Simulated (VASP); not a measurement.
Write the native input for VASP 6.6.1 that does the following.

```yaml
Task: relaxation of cell and atoms
Functional: PBE
Potentials_or_basis: VASP PAW PBE potentials, release 64 (As, O)
Cutoff: 600 eV
k_mesh: 16 × 16 × 16
Occupations: gaussian, width 0.1 eV
Spin: no spin polarisation
Dipole_correction: no
Further_INCAR_settings: ALGO = Normal; EDIFF = 1e-06; IBRION = 2; EDIFFG = -0.01; NSW = 100; ISIF = 3
```

The structure of As2O lies in POSCAR:

```
As2O
1.0
   -1.9413049097      1.9757391194      3.7175427613
    1.9413049097     -1.9757391194      3.7175427613
    1.9413049097      1.9757391194     -3.7175427613
As O
2 1
Direct
    0.2418066475      0.2418066475      0.0000000000
    0.7581933525      0.7581933525      0.0000000000
    0.0000000000      0.0000000000      0.0000000000
```

One way to write it, as run:

INCAR

```
  PREC = Accurate
  ENCUT = 600
  EDIFF = 1E-6
  ISMEAR = 0
  SIGMA = 0.1
  LREAL = F
  LASPH = T
  NELM = 100
  ALGO = Normal
  ISIF = 3
  LWAVE = F
  LCHARG = F
  GGA = PE
  IBRION = 2
  NSW = 100
  EDIFFG = -0.01
```

KPOINTS

```
regular mesh
0
Gamma
  16 16 16
```

Potentials or basis: VASP PAW PBE potentials, release 64 (As, O).

Command:

```bash
$ cat potpaw_PBE.64/As/POTCAR potpaw_PBE.64/O/POTCAR > POTCAR
$ mpirun -np 1 vasp_std > vasp.out
```

It gave:

The relaxed volume is 19.17 Å³/atom. The relaxed cell is a = 4.670 Å, b = 4.670 Å, c = 4.670 Å, α = 130.50°, β = 130.53°, γ = 72.58°. The space group after relaxing (to 0.1 Å) is I4/mmm (No. 139) and the energy gained by relaxing is 1.6 meV/atom. The ionic steps are 8, the pressure after relaxing is 0.0 GPa and the band gap on the k mesh is zero (bands 8 and 9 overlap by 1.05 eV).

It took 73 min on 1 thread of Intel Xeon 8259CL (shared host), peak memory 0.69 GiB.
